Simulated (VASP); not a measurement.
# SnBrCl3 (P4/mmm) in VASP: relaxation of cell and atoms with PBE

Aim: the relaxation of cell and atoms of SnBrCl3 with PBE.

All numbers are computed with VASP 6.6.1; they aren't measurements. Logs are shortened: lines on timing, memory, paths and dates and some standing lists are left out, and cuts for length are marked.

## 1. The cell of the first run

Symmetry: P4/mmm, No. 123, tetragonal system. Conventional cell: a = 5.041 Å, b = 5.041 Å, c = 5.023 Å, α = 90.00°, β = 90.00°, γ = 90.00°. Within 3.3 Å of Sn (site symmetry 4/mmm) lie 6 Cl at 2.51 to 2.52 Å. Within 4.7 Å of Br (site symmetry 4/mmm) lie 12 Cl at 3.56 Å and 8 Sn at 4.36 Å. Within 3.3 Å of Cl (site symmetry 4/mmm) lie 2 Sn at 2.51 Å. Within 3.3 Å of Cl (site symmetry mmm) lie 2 Sn at 2.52 Å.

The cell was generated, and may not be a known phase.

## 2. Relaxation of cell and atoms, PBE

The input, INCAR:

```
PREC = Accurate
ENCUT = 500
EDIFF = 1E-7
ISMEAR = 0
SIGMA = 0.15
LREAL = F
LASPH = T
NELM = 120
ALGO = Normal
ISIF = 3
LWAVE = F
LCHARG = F
GGA = PE
IBRION = 2
NSW = 36
EDIFFG = -0.08
GGA_COMPAT = F
NELMIN = 4
```

The input, KPOINTS:

```
Automatic mesh
0
Gamma
  3 3 3
```

The input, POSCAR:

```
SnBrCl3
1.0
    5.0408454500      0.0000000000      0.0000000000
    0.0000000000      5.0408454500      0.0000000000
    0.0000000000      0.0000000000      5.0232557500
Sn Br Cl
1 1 3
Direct
    0.5000000000      0.5000000000      0.0000000000
    0.0000000000      0.0000000000      0.5000000000
    0.5000000000      0.5000000000      0.5000000000
    0.5000000000      0.0000000000      0.0000000000
    0.0000000000      0.5000000000      0.0000000000
```

Potentials or basis: VASP PAW PBE potentials, release 64 (Sn_d, Br, Cl).

Started as:

```bash
> cat potpaw_PBE.64/Sn_d/POTCAR potpaw_PBE.64/Br/POTCAR potpaw_PBE.64/Cl/POTCAR > POTCAR
> mpirun -np 1 vasp_std > vasp.out
```

OUTCAR:

```text
PREC = Accurate
   ENCUT = 500
   EDIFF = 1E-7
   ISMEAR = 0
   LREAL = F
   LASPH = T
   NELM = 120
   ISIF = 3
   GGA = PE
   IBRION = 2
   NSW = 36
   EDIFFG = -0.08
   NELMIN = 4

 ion  position               nearest neighbor table
   1  0.500  0.500  0.000-   3 2.51   3 2.51   5 2.52   4 2.52   4 2.52   5 2.52
   2  0.000  0.000  0.500-
   3  0.500  0.500  0.500-   1 2.51   1 2.51
   4  0.500  0.000  0.000-   1 2.52   1 2.52
   5  0.000  0.500  0.000-   1 2.52   1 2.52

  LATTYP: Found a simple tetragonal cell.
 ALAT       =     5.0408454500
 C/A-ratio  =     0.9965105655

  Lattice vectors:

 A1 = (   5.0408454500,   0.0000000000,   0.0000000000)
 A2 = (   0.0000000000,   5.0408454500,   0.0000000000)
 A3 = (   0.0000000000,   0.0000000000,   5.0232557500)

Analysis of symmetry for initial positions (statically):
=====================================================================
 Subroutine PRICEL returns:
 Original cell was already a primitive cell.

 Routine SETGRP: Setting up the symmetry group for a
 simple tetragonal supercell.

 Subroutine GETGRP returns: Found 16 space group operations
 (whereof 16 operations were pure point group operations)
 out of a pool of 16 trial point group operations.

The static configuration has the point symmetry D_4h.

Analysis of symmetry for dynamics (positions and initial velocities):
=====================================================================
 Subroutine PRICEL returns:
 Original cell was already a primitive cell.

 Routine SETGRP: Setting up the symmetry group for a
 simple tetragonal supercell.

 Subroutine GETGRP returns: Found 16 space group operations
 (whereof 16 operations were pure point group operations)
 out of a pool of 16 trial point group operations.

The dynamic configuration has the point symmetry D_4h.

 Subroutine INISYM returns: Found 16 space group operations
 (whereof 16 operations are pure point group operations),
 and found     1 'primitive' translations

----------------------------------------------------------------------------------------

                                     Primitive cell

  volume of cell :     127.6415

[... 60 lines left out ...]
   dimension x,y,z NGX =    40 NGY =   40 NGZ =   40
   dimension x,y,z NGXF=    80 NGYF=   80 NGZF=   80
   ions per type =               1   1   3
   NGX,Y,Z   is equivalent  to a cutoff of  13.19, 13.19, 13.24 a.u.
   NGXF,Y,Z  is equivalent  to a cutoff of  26.38, 26.38, 26.48 a.u.
 SYSTEM =  unknown system
   PREC   = accura    normal or accurate (medium, high low for compatibility)
   ISTART =      0    job   : 0-new  1-cont  2-samecut
   ICHARG =      2    charge: 1-file 2-atom 10-const
   ISPIN  =      1    spin polarized calculation?
   LNONCOLLINEAR =      F non collinear calculations
   LSORBIT =      F    spin-orbit coupling
   LASPH  =      T    aspherical Exc in radial PAW
   ENCUT  =  500.0 eV  36.75 Ry    6.06 a.u.   9.19  9.19  9.16*2*pi/ulx,y,z
   NELM   =    120;   NELMIN=  4; NELMDL= -5     # of ELM steps
   EDIFF  = 0.1E-06   stopping-criterion for ELM
   LREAL  =      F    real-space projection
   EDIFFG = -.8E-01   stopping-criterion for IOM
   NSW    =     36    number of steps for IOM
   IBRION =      2    ionic relax: 0-MD 1-quasi-New 2-CG
   NFREE  =      1    steps in history (QN), initial steepest desc. (CG)
   ISIF   =      3    stress and relaxation
   ISYM   =      2    0-nonsym 1-usesym 2-fastsym
   POTIM  = 0.5000    time-step for ionic-motion
   TEBEG  =    0.0;   TEEND  =   0.0 temperature during run
   PSTRESS=    0.0 pullay stress
   NELECT =      42.0000    total number of electrons
   NUPDOWN=      -1.0000    fix difference up-down
   EMIN   =  10.00;   EMAX   =-10.00  energy-range for DOS
   EFERMI =   0.00;   METHOD = LEGACY
   ISMEAR =     0;   SIGMA  =   0.15  broadening in eV -4-tet -1-fermi 0-gaus
   EFERMI_NEDOS =   21; number of points for ismear=-14 and -15
   IALGO  =     38    algorithm
   IMIX   =      4    mixing-type and parameters
     AMIX     =   0.40;   BMIX     =  1.00
     AMIX_MAG =   1.60;   BMIX_MAG =  1.00
  volume/ion in A,a.u.               =      25.53       172.27
  Fermi-wavevector in a.u.,A,eV,Ry     =   1.130214  2.135794 17.379852  1.277383
  Thomas-Fermi vector in A             =   2.266910
   LORBIT       =      0    0 simple, 1 ext, 2 COOP (PROOUT), +10 PAW based schemes
   GGA     = PE    functional components
   LHFCALC =     F    Hartree Fock is set to
   AEXX    =    0.0000 exact exchange contribution
   IVDW    =     0    specifies the selected vdW correction
   LEPSILON=     F    determine dielectric tensor
   LRPA    =     F    only Hartree local field effects (RPA)
 conjugate gradient relaxation of ions
 non-spin polarized calculation
 Gauss-broadening in eV      SIGMA  =   0.15
  energy-cutoff  :      500.00
  volume of cell :      127.64
 maximum number of plane-waves:      3251
 NGX is ok and might be reduce to    40
   NGX = 19   NGY = 19   NGZ = 19

--------------------------------------- Ionic step        1  -------------------------------------------

 number of electron      42.0000010 magnetization

 Free energy of the ion-electron system (eV)
  ---------------------------------------------------
  ext. energy  EPLUGINS =         0.00000000
  ---------------------------------------------------
  free energy    TOTEN  =       -12.55716442 eV

  energy without entropy =      -12.43979713  energy(sigma->0) =      -12.49848077

------------------------ aborting loop because EDIFF is reached ----------------------------------------

  FORCE on cell =-STRESS in cart. coord.  units (eV):
  Direction    XX          YY          ZZ          XY          YZ          ZX
  --------------------------------------------------------------------------------------
  -------------------------------------------------------------------------------------
  Total        3.7316122      3.7316122      3.9788330      0.0000000      0.0000000     -0.0000000
  in kB       46.8398001     46.8398001     49.9429551      0.0000000      0.0000000     -0.0000000
  external PRESSURE =      47.8741851 kB  Pullay stress =       0.0000000 kB
[... 65 lines left out ...]
--------------------------------------- Ionic step        3  -------------------------------------------

 number of electron      41.9999984 magnetization

 Free energy of the ion-electron system (eV)
  ---------------------------------------------------
  ext. energy  EPLUGINS =         0.00000000
  ---------------------------------------------------
  free energy    TOTEN  =       -12.79280974 eV

  energy without entropy =      -12.64894564  energy(sigma->0) =      -12.72087769

 E-fermi :   0.8805     XC(G=0):  -8.3187

 val. band max:        0.8662163753   @ k =   0.3333   0.3333   0.3333
 cond. band min:       0.8810327358   @ k =   0.3333   0.3333   0.0000
 fundamental gap:      0.0148163605
 Fermi energy:         0.8805373199

 k-point     1 :       0.0000    0.0000    0.0000
  band No.  band energies     occupation
      1     -20.5539      2.00000
      2     -20.5535      2.00000
      3     -20.4681      2.00000
      4     -20.4680      2.00000
      5     -20.4680      2.00000
      6     -13.9784      2.00000
[... 189 lines left out ...]
  FREE ENERGIE OF THE ION-ELECTRON SYSTEM (eV)
  ---------------------------------------------------
  free  energy   TOTEN  =       -12.7928097420 eV

  energy  without entropy=      -12.6489456441  energy(sigma->0) =      -12.72087769

 reached required accuracy - stopping structural energy minimisation
```

OSZICAR:

```text
N       E                     dE             d eps       ncg     rms          rms(c)
DAV:   1     0.423992471195E+03    0.42399E+03   -0.19378E+04   300   0.176E+03
DAV:   2     0.403160946085E+02   -0.38368E+03   -0.37614E+03   349   0.418E+02
DAV:   3    -0.118551344427E+02   -0.52171E+02   -0.50839E+02   364   0.152E+02
[... 39 lines left out ...]
DAV:   7    -0.127928086607E+02    0.65849E-05   -0.48079E-05   363   0.503E-02    0.154E-02
DAV:   8    -0.127928099381E+02   -0.12774E-05   -0.68188E-06   342   0.162E-02    0.925E-03
DAV:   9    -0.127928093574E+02    0.58072E-06   -0.36100E-06   338   0.678E-03    0.453E-03
DAV:  10    -0.127928096637E+02   -0.30630E-06   -0.55378E-07   220   0.361E-03    0.587E-04
DAV:  11    -0.127928097420E+02   -0.78295E-07   -0.53658E-08   204   0.161E-03
   3 F= -.12792810E+02 E0= -.12720878E+02  d E =-.235645E+00
```

Run time: 85 s. Hardware: 1 thread of Intel Xeon 8481C, shared host; peak memory 0.25 GiB.

What came out:

* Free energy: -12.7928 eV
* Relaxed volume: 29.18 Å³/atom
* Relaxed cell: a = 5.266 Å, b = 5.266 Å, c = 5.262 Å, α = 90.00°, β = 90.00°, γ = 90.00°
* Space group after relaxing (to 0.1 Å): Pm-3m (No. 221)
* Energy gained by relaxing: 47.1 meV/atom
* Ionic steps: 3
* Pressure after relaxing: -0.1 GPa
* Band gap on the k mesh: zero (bands 21 and 22 overlap by 0.14 eV)

The path:
| step | energy change (eV) | largest force (eV/Å) | pressure (GPa) | volume (Å³) |
| --- | --- | --- | --- | --- |
| 1 | 0.0000 | 0.0000 | 4.79 | 127.64 |
| 2 | -0.2293 | 0.0000 | 0.64 | 142.26 |
| 3 | -0.2356 | 0.0000 | -0.07 | 145.92 |

Final structure:
```cif
data_structure
_symmetry_space_group_name_H-M 'P 1'
_symmetry_Int_Tables_number 1
_cell_length_a 5.2658
_cell_length_b 5.2658
_cell_length_c 5.2623
_cell_angle_alpha 90.000
_cell_angle_beta 90.000
_cell_angle_gamma 90.000
_cell_volume 145.92
loop_
_atom_site_label
_atom_site_type_symbol
_atom_site_fract_x
_atom_site_fract_y
_atom_site_fract_z
_atom_site_occupancy
Sn1 Sn 0.50000 0.50000 0.00000 1
Br1 Br 0.00000 0.00000 0.50000 1
Cl1 Cl 0.50000 0.50000 0.50000 1
Cl2 Cl 0.50000 0.00000 0.00000 1
Cl3 Cl 0.00000 0.50000 0.00000 1
```

Caveat: the k points lie up to 0.40 Å⁻¹ apart in the final cell; semilocal functionals underestimate gaps, and a narrow one can read as zero; spin-orbit coupling is left out, which moves the levels of the heavy elements.
